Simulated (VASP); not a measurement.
# PtSe2 (P-3m1) in VASP: a series of runs

Aim: see how the results for PtSe2 move with the level of theory and the settings. Levels: PBE+D3(BJ), PBE. Tasks: single point.

Program: VASP 6.6.1. These are calculated values, not measurements. Logs are shortened: lines on timing, memory, paths and dates and some standing lists are left out, and cuts for length are marked.

## (1) The cell of the first run

Symmetry: P-3m1, No. 164, trigonal system. Conventional cell: a = 3.778 Å, b = 3.778 Å, c = 4.918 Å, α = 90.00°, β = 90.00°, γ = 120.00°. Pt (site symmetry -3m) has 6 Se at 2.53 Å within 3.3 Å. Se (site symmetry 3m) has 3 Pt at 2.53 Å and 6 Se at 3.21 to 3.37 Å within 3.4 Å.

## (2) Single point, PBE+D3(BJ)

File INCAR:

```
SYSTEM = PtSe2
PREC = Accurate
ENCUT = 500
EDIFF = 1E-6
ISMEAR = 0
SIGMA = 0.05
LREAL = .False.
LASPH = .True.
NELM = 120
ALGO = Normal
ISIF = 2
LWAVE = .False.
LCHARG = .False.
GGA = PE
IVDW = 12
NBANDS = 18
GGA_COMPAT = .False.
```

File KPOINTS:

```
Automatic mesh
0
Gamma
  8 8 6
  0 0 0
```

File POSCAR:

```
PtSe2
1.0
    3.7782797787      0.0000000000      0.0000000000
   -1.8891398894      3.2720862710      0.0000000000
    0.0000000000      0.0000000000      4.9176010102
Pt Se
1 2
Direct
    0.0000000000      0.0000000000      0.0000000000
    0.3333333333      0.6666666667      0.2607934265
    0.6666666667      0.3333333333      0.7392065735
```

Potentials or basis: VASP PAW PBE potentials, release 64 (Pt, Se).

Command:

```
$ cat potpaw_PBE.64/Pt/POTCAR potpaw_PBE.64/Se/POTCAR > POTCAR
$ mpirun -np 1 vasp_std > vasp.out
```

OUTCAR:

```text
SYSTEM = PtSe2
   PREC = Accurate
   ENCUT = 500
   EDIFF = 1E-6
   ISMEAR = 0
   LREAL = .False.
   LASPH = .True.
   NELM = 120
   ISIF = 2
   GGA = PE
   IVDW = 12
 IVDW          = 12

 ion  position               nearest neighbor table
   1  0.000  0.000  0.000-   2 2.53   3 2.53   3 2.53   2 2.53   3 2.53   2 2.53
   2  0.333  0.667  0.261-   1 2.53   1 2.53   1 2.53
   3  0.667  0.333  0.739-   1 2.53   1 2.53   1 2.53

  LATTYP: Found a hexagonal cell.
 ALAT       =     3.7782797787
 C/A-ratio  =     1.3015449618

  Lattice vectors:

 A1 = (   3.7782797787,   0.0000000000,   0.0000000000)
 A2 = (  -1.8891398894,   3.2720862710,   0.0000000000)
 A3 = (   0.0000000000,   0.0000000000,   4.9176010102)

Analysis of symmetry for initial positions (statically):
=====================================================================
 Subroutine PRICEL returns:
 Original cell was already a primitive cell.

 Routine SETGRP: Setting up the symmetry group for a
 hexagonal supercell.

 Subroutine GETGRP returns: Found 12 space group operations
 (whereof 12 operations were pure point group operations)
 out of a pool of 24 trial point group operations.

The static configuration has the point symmetry D_3d.

Analysis of symmetry for dynamics (positions and initial velocities):
=====================================================================
 Subroutine PRICEL returns:
 Original cell was already a primitive cell.

 Routine SETGRP: Setting up the symmetry group for a
 hexagonal supercell.

 Subroutine GETGRP returns: Found 12 space group operations
 (whereof 12 operations were pure point group operations)
 out of a pool of 24 trial point group operations.

The dynamic configuration has the point symmetry D_3d.

 Subroutine INISYM returns: Found 12 space group operations
 (whereof 12 operations are pure point group operations),
 and found     1 'primitive' translations

----------------------------------------------------------------------------------------

                                     Primitive cell

  volume of cell :      60.7956

  direct lattice vectors                    reciprocal lattice vectors
     3.778279779  0.000000000  0.000000000     0.264670712  0.152807707  0.000000000
    -1.889139889  3.272086271  0.000000000     0.000000000  0.305615414  0.000000000
     0.000000000  0.000000000  4.917601010     0.000000000  0.000000000  0.203351186

  length of vectors
     3.778279779  3.778279779  4.917601010     0.305615414  0.305615414  0.203351186
[... 83 lines left out ...]
   EDIFF  = 0.1E-05   stopping-criterion for ELM
   LREAL  =      F    real-space projection
   EDIFFG = 0.1E-04   stopping-criterion for IOM
   NSW    =      0    number of steps for IOM
   IBRION =     -1    ionic relax: 0-MD 1-quasi-New 2-CG
   NFREE  =      0    steps in history (QN), initial steepest desc. (CG)
   ISIF   =      2    stress and relaxation
   ISYM   =      2    0-nonsym 1-usesym 2-fastsym
   POTIM  = 0.5000    time-step for ionic-motion
   TEBEG  =    0.0;   TEEND  =   0.0 temperature during run
   PSTRESS=    0.0 pullay stress
   NELECT =      22.0000    total number of electrons
   NUPDOWN=      -1.0000    fix difference up-down
   EMIN   =  10.00;   EMAX   =-10.00  energy-range for DOS
   EFERMI =   0.00;   METHOD = LEGACY
   ISMEAR =     0;   SIGMA  =   0.05  broadening in eV -4-tet -1-fermi 0-gaus
   EFERMI_NEDOS =   21; number of points for ismear=-14 and -15
   IALGO  =     38    algorithm
   IMIX   =      4    mixing-type and parameters
     AMIX     =   0.40;   BMIX     =  1.00
     AMIX_MAG =   1.60;   BMIX_MAG =  1.00
  volume/ion in A,a.u.               =      20.27       136.76
  Fermi-wavevector in a.u.,A,eV,Ry     =   1.166608  2.204570 18.517183  1.360975
  Thomas-Fermi vector in A             =   2.303119
   LORBIT       =      0    0 simple, 1 ext, 2 COOP (PROOUT), +10 PAW based schemes
   GGA     = PE    functional components
   LHFCALC =     F    Hartree Fock is set to
   AEXX    =    0.0000 exact exchange contribution
   IVDW    =    12    specifies the selected vdW correction
   LEPSILON=     F    determine dielectric tensor
   LRPA    =     F    only Hartree local field effects (RPA)
 non-spin polarized calculation
 Gauss-broadening in eV      SIGMA  =   0.05
  energy-cutoff  :      500.00
  volume of cell :       60.80
 maximum number of plane-waves:      1556
   NGX = 13   NGY = 13   NGZ = 17

 number of electron      21.9999998 magnetization

 Free energy of the ion-electron system (eV)
  ---------------------------------------------------
  ext. energy  EPLUGINS =         0.00000000
  ---------------------------------------------------
  free energy    TOTEN  =       -14.23126664 eV

  energy without entropy =      -14.23044708  energy(sigma->0) =      -14.23085686

 E-fermi :   6.4613     XC(G=0): -10.6891

 val. band max:        6.4386567493   @ k =   0.3750   0.2500   0.0000
 cond. band min:       6.4676073273   @ k =   0.1250   0.1250   0.5000
 fundamental gap:      0.0289505780
 Fermi energy:         6.4612918259

 k-point     1 :       0.0000    0.0000    0.0000
  band No.  band energies     occupation
      1      -9.0912      2.00000
      2      -6.1906      2.00000
      3      -0.5678      2.00000
      4       0.2635      2.00000
      5       0.2635      2.00000
      6       2.6638      2.00000
[... 481 lines left out ...]
      5       0.8434      2.00000
      6       1.6819      2.00000
[... 10 lines left out ...]
     17      14.6453      0.00000
     18      15.5285      0.00000

 [... further k-points ...]

------------------------ aborting loop because EDIFF is reached ----------------------------------------

 Edisp (eV)   -1.43461

 E8    (eV) :    -0.6163

  FORCE on cell =-STRESS in cart. coord.  units (eV):
  Direction    XX          YY          ZZ          XY          YZ          ZX
  --------------------------------------------------------------------------------------
  -------------------------------------------------------------------------------------
  Total      -0.43854    -0.43854    -0.47723     0.00000     0.00000     0.00000
  in kB     -11.55719   -11.55719   -12.57676     0.00000     0.00000     0.00000
  external pressure =      -11.90 kB  Pullay stress =        0.00 kB

 VOLUME and BASIS-vectors are now :
 -----------------------------------------------------------------------------
  energy-cutoff  :      500.00
  volume of cell :       60.80
      direct lattice vectors                 reciprocal lattice vectors
     3.778279779  0.000000000  0.000000000     0.264670712  0.152807707  0.000000000
    -1.889139889  3.272086271  0.000000000     0.000000000  0.305615414  0.000000000
     0.000000000  0.000000000  4.917601010     0.000000000  0.000000000  0.203351186

 POSITION                                       TOTAL-FORCE (eV/Angst)
 -----------------------------------------------------------------------------------
      0.00000      0.00000      0.00000         0.000000      0.000000      0.000000
     -0.00000      2.18139      1.28248        -0.000000      0.000000      0.029460
      1.88914      1.09070      3.63512         0.000000     -0.000000     -0.029460
 -----------------------------------------------------------------------------------
    total drift:                                0.000000      0.000000     -0.000000

  FREE ENERGIE OF THE ION-ELECTRON SYSTEM (eV)
  ---------------------------------------------------
  free  energy   TOTEN  =       -15.6658809210 eV

  energy  without entropy=      -15.6650613544  energy(sigma->0) =      -15.66547114
```

Wall time 35 s (1 thread of Intel Xeon 8481C, shared host); peak memory 0.21 GiB.

Results:

- Free energy: -15.6659 eV
- Pressure: -1.2 GPa
- Largest force: 0.029 eV/Å
- Band gap on the k mesh: zero (bands 11 and 12 overlap by 0.67 eV)
- Dispersion energy per atom: -0.478 eV

Forces on the atoms (eV/Å):
```
Pt   0.000  0.000  0.000
Se   0.000  0.000  0.029
Se   0.000  0.000 -0.029
```

Stress tensor (GPa, compression positive):
```
-1.16  0.00  0.00
 0.00 -1.16  0.00
 0.00  0.00 -1.26
```

Levels at points of the mesh, in eV from the Fermi level:
| k point | band 9 | band 10 | band 11 | band 12 | band 13 | band 14 |
| --- | --- | --- | --- | --- | --- | --- |
| (0.00, 0.00, 0.00) | -1.04 | -1.04 | 0.65 | 1.14 | 1.14 | 3.44 |
| (0.50, 0.00, 0.00) | -3.33 | -3.27 | -2.91 | 0.51 | 2.36 | 4.87 |
| (0.00, 0.00, 0.50) | -1.73 | -1.64 | -1.64 | 2.23 | 2.23 | 4.91 |
| (0.50, 0.00, 0.50) | -3.09 | -2.64 | -1.18 | 0.69 | 1.40 | 4.72 |

Caveat: three body term missing; spin-orbit coupling is left out, which moves the levels of the heavy elements.

## (3) Single point, PBE

File INCAR:

```
SYSTEM = PtSe2
  PREC = Accurate
  ENCUT = 500
  EDIFF = 1E-6
  ISMEAR = 0
  SIGMA = 0.05
  LREAL = .FALSE.
  LASPH = .TRUE.
  NELM = 120
  ALGO = Normal
  ISIF = 2
  LWAVE = .FALSE.
  LCHARG = .FALSE.
  GGA = PE
  NBANDS = 18
  GGA_COMPAT = .FALSE.
```

File KPOINTS:

```
regular mesh
0
G
  8 8 6
  0 0 0
```

POSCAR is that of step 2.

Potentials or basis: VASP PAW PBE potentials, release 64 (Pt, Se).

Command:

```
$ cat potpaw_PBE.64/Pt/POTCAR potpaw_PBE.64/Se/POTCAR > POTCAR
$ mpirun -np 1 vasp_std > vasp.out
```

OUTCAR:

```text
SYSTEM = PtSe2
   PREC = Accurate
   ENCUT = 500
   EDIFF = 1E-6
   ISMEAR = 0
   LREAL = .FALSE.
   LASPH = .TRUE.
   NELM = 120
   ISIF = 2
   GGA = PE

 ion  position               nearest neighbor table
   1  0.000  0.000  0.000-   2 2.53   3 2.53   3 2.53   2 2.53   3 2.53   2 2.53
   2  0.333  0.667  0.261-   1 2.53   1 2.53   1 2.53
   3  0.667  0.333  0.739-   1 2.53   1 2.53   1 2.53

  LATTYP: Found a hexagonal cell.
 ALAT       =     3.7782797787
 C/A-ratio  =     1.3015449618

  Lattice vectors:

 A1 = (   3.7782797787,   0.0000000000,   0.0000000000)
 A2 = (  -1.8891398894,   3.2720862710,   0.0000000000)
 A3 = (   0.0000000000,   0.0000000000,   4.9176010102)

Analysis of symmetry for initial positions (statically):
=====================================================================
 Subroutine PRICEL returns:
 Original cell was already a primitive cell.

 Routine SETGRP: Setting up the symmetry group for a
 hexagonal supercell.

 Subroutine GETGRP returns: Found 12 space group operations
 (whereof 12 operations were pure point group operations)
 out of a pool of 24 trial point group operations.

[... 158 lines left out ...]
  ext. energy  EPLUGINS =         0.00000000
  ---------------------------------------------------
  free energy    TOTEN  =       -14.23126664 eV

  energy without entropy =      -14.23044708  energy(sigma->0) =      -14.23085686

 E-fermi :   6.4613     XC(G=0): -10.6891

 val. band max:        6.4386567493   @ k =   0.3750   0.2500   0.0000
 cond. band min:       6.4676073273   @ k =   0.1250   0.1250   0.5000
 fundamental gap:      0.0289505780
 Fermi energy:         6.4612918259

 k-point     1 :       0.0000    0.0000    0.0000
  band No.  band energies     occupation
      1      -9.0912      2.00000
      2      -6.1906      2.00000
      3      -0.5678      2.00000
      4       0.2635      2.00000
      5       0.2635      2.00000
      6       2.6638      2.00000
[... 481 lines left out ...]
      5       0.8434      2.00000
      6       1.6819      2.00000
[... 10 lines left out ...]
     17      14.6453      0.00000
     18      15.5285      0.00000

 [... further k-points ...]
[... 5 lines left out ...]
  --------------------------------------------------------------------------------------
  -------------------------------------------------------------------------------------
  Total        1.0109837      1.0109837      1.0030692     -0.0000000      0.0000000      0.0000000
  in kB       26.6429677     26.6429677     26.4343919     -0.0000000      0.0000000      0.0000000
  external PRESSURE =      26.5734424 kB  Pullay stress =       0.0000000 kB

 VOLUME and BASIS-vectors are now :
 -----------------------------------------------------------------------------
  energy-cutoff  :      500.00
  volume of cell :       60.80
      direct lattice vectors                 reciprocal lattice vectors
     3.778279779  0.000000000  0.000000000     0.264670712  0.152807707  0.000000000
    -1.889139889  3.272086271  0.000000000     0.000000000  0.305615414  0.000000000
     0.000000000  0.000000000  4.917601010     0.000000000  0.000000000  0.203351186

 POSITION                                       TOTAL-FORCE (eV/Angst)
 -----------------------------------------------------------------------------------
      0.00000      0.00000      0.00000        -0.000000      0.000000     -0.000000
     -0.00000      2.18139      1.28248         0.000000     -0.000000      0.006516
      1.88914      1.09070      3.63512         0.000000      0.000000     -0.006516
 -----------------------------------------------------------------------------------
    total drift:                                0.000000      0.000000     -0.000000

  FREE ENERGIE OF THE ION-ELECTRON SYSTEM (eV)
  ---------------------------------------------------
  free  energy   TOTEN  =       -14.2312666445 eV

  energy  without entropy=      -14.2304470779  energy(sigma->0) =      -14.23085686
```

stdout:

```text
POSCAR found type information on POSCAR PtSe
 POSCAR found :  2 types and       3 ions
 scaLAPACK will be used
 LDA part: xc-table for (Slater+PW92), standard interpolation
 POSCAR, INCAR and KPOINTS ok, starting setup
 FFT: planning ... GRIDC
 FFT: planning ... GRID_SOFT
 FFT: planning ... GRID
 WAVECAR not read
 entering main loop
```

Run time: 45 s. Hardware: 1 thread of Intel Xeon (Emerald Rapids), shared host; peak memory 0.2 GiB.

Results:

```yaml
Free_energy: -14.2313 eV
Pressure: 2.7 GPa
Largest_force: 0.007 eV/Å
Band_gap_on_the_k_mesh: zero (bands 11 and 12 overlap by 0.67 eV)
```

Forces on the atoms (eV/Å):
```
Pt   0.000  0.000  0.000
Se   0.000  0.000  0.007
Se   0.000  0.000 -0.007
```

Caveat: spin-orbit coupling is left out, which moves the levels of the heavy elements.

## (4) Single point, PBE

File INCAR:

```
SYSTEM = PtSe2
  PREC = Accurate
  ENCUT = 500
  EDIFF = 1E-6
  ISMEAR = 0
  SIGMA = 0.05
  LREAL = .False.
  LASPH = .True.
  NELM = 120
  ALGO = Normal
  ISIF = 2
  LWAVE = .False.
  LCHARG = .False.
  GGA = PE
  NBANDS = 18
  GGA_COMPAT = .False.
```

File KPOINTS:

```
regular mesh
0
Gamma
  6 6 4
  0 0 0
```

POSCAR is that of step 3.

Command:

```
$ cat potpaw_PBE.64/Pt/POTCAR potpaw_PBE.64/Se/POTCAR > POTCAR
$ mpirun -np 1 vasp_std > vasp.out
```

Run time: 25 s. Hardware: 1 thread of Intel Xeon 8481C, shared host; peak memory 0.18 GiB.

The run converged. Its results:

```yaml
Free_energy: -14.2278 eV
Pressure: 2.7 GPa
Largest_force: 0.028 eV/Å
Band_gap_on_the_k_mesh: zero (bands 11 and 12 overlap by 0.68 eV)
```

Forces on the atoms (eV/Å):
```
Pt   0.000  0.000  0.000
Se   0.000  0.000  0.028
Se   0.000  0.000 -0.028
```

Stress tensor (GPa, compression positive):
```
2.62 0.00 0.00
0.00 2.62 0.00
0.00 0.00 2.87
```

Levels at points of the mesh, in eV from the Fermi level:
```
           k point  band 8  band 9  band 10  band 11  band 12  band 13  band 14  band 15
(0.00, 0.00, 0.00)   -2.45   -1.01    -1.01     0.66     1.17     1.17     3.46     4.02
(0.50, 0.00, 0.00)   -3.58   -3.29    -3.22    -2.88     0.54     2.39     4.90     6.02
(0.00, 0.00, 0.50)   -2.88   -1.70    -1.62    -1.62     2.26     2.26     4.94     6.34
(0.50, 0.00, 0.50)   -3.30   -3.05    -2.62    -1.16     0.72     1.43     4.74     4.90
```

Caveat: spin-orbit coupling is left out, which moves the levels of the heavy elements.

## (5) Overview

| level | k mesh | gap on the mesh (eV) | pressure (GPa) | largest force (eV/Å) |
| --- | --- | --- | --- | --- |
| PBE+D3(BJ) | 8 × 8 × 6 | none | -1.2 | 0.03 |
| PBE | 8 × 8 × 6 | none | 2.7 | 0.01 |
| PBE | 6 × 6 × 4 | none | 2.7 | 0.03 |

Alike in all rows: task single point; potentials or basis VASP PAW PBE potentials, release 64 (Pt, Se); no spin polarisation; cell a = 3.778, b = 3.778, c = 4.918 Å, angles 90.0, 90.0, 120.0°, 3 atoms; cutoff (eV) 500; smearing gaussian 0.05 eV.

The pressure there spans -1.2 GPa (PBE+D3(BJ)) to 2.7 GPa (PBE); a positive pressure means that this level wants a larger cell, a negative one a smaller.

Caveats: spin-orbit coupling is left out, which moves the levels of the heavy elements; three body term missing (at least some runs).

Total energies depend on the potentials used, so only differences within one code and one set of settings carry meaning.

The gap in the log of VASP goes by the Fermi energy; the results here count the filled bands.